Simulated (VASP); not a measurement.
Here is a VASP 6.6.1 calculation.

The input INCAR:

```
ALGO = Normal
EDIFF = 1E-6
ENCUT = 520
GGA = PE
ISIF = 2
ISMEAR = 0
ISPIN = 2
LASPH = T
LCHARG = F
LORBIT = 11
LREAL = F
LWAVE = F
MAGMOM = 0 0 1 1 1 1 1 1 1 1 1 1 1 1
NBANDS = 52
NELM = 150
PREC = Accurate
SIGMA = 0.1
```

KPOINTS

```
k-points
0
Gamma
  4 4 4
```

File POSCAR:

```
MgGaC6N6
1.0
    0.0000000000      5.1350000000      5.1350000000
    5.1350000000      0.0000000000      5.1350000000
    5.1350000000      5.1350000000      0.0000000000
Mg Ga C N
1 1 6 6
Direct
    0.0000000000      0.0000000000      0.0000000000
    0.5000000000      0.5000000000      0.5000000000
    0.8072054500      0.1927945500      0.1927945500
    0.1927945500      0.8072054500      0.1927945500
    0.1927945500      0.1927945500      0.8072054500
    0.1927945500      0.8072054500      0.8072054500
    0.8072054500      0.1927945500      0.8072054500
    0.8072054500      0.8072054500      0.1927945500
    0.6932814000      0.3067186000      0.3067186000
    0.3067186000      0.6932814000      0.3067186000
    0.3067186000      0.3067186000      0.6932814000
    0.3067186000      0.6932814000      0.6932814000
    0.6932814000      0.3067186000      0.6932814000
    0.6932814000      0.6932814000      0.3067186000
```

Potentials or basis: VASP PAW PBE potentials, release 64 (Mg, Ga_d, C, N).

The run is started by

```console
$ cat potpaw_PBE.64/Mg/POTCAR potpaw_PBE.64/Ga_d/POTCAR potpaw_PBE.64/C/POTCAR potpaw_PBE.64/N/POTCAR > POTCAR
$ mpirun -np 1 vasp_std > vasp.out
```

Problem. What does it give for the largest force?

Solution. 2.866 eV/Å.

Problem. What does it give for the pressure?

Solution. 8.1 GPa.

Forces on the atoms (eV/Å):
```
Mg   0.000  0.000  0.000
Ga   0.000  0.000  0.000
C    2.866  0.000  0.000
C    0.000  2.866  0.000
C    0.000  0.000  2.866
C   -2.866  0.000  0.000
C    0.000 -2.866  0.000
C    0.000  0.000 -2.866
N   -0.739  0.000  0.000
N    0.000 -0.739  0.000
N    0.000  0.000 -0.739
N    0.739  0.000  0.000
N    0.000  0.739  0.000
N    0.000  0.000  0.739
```

Caveat: the cell stands under pressure; forces of over 1 eV/Å act on the atoms, so gaps and moduli don't describe the material at rest.

The PBE single point behind this (14 atoms in its input) took 13 min of wall time on one MPI rank of Intel Xeon 8259CL. The host was shared with other jobs, which can slow a run.
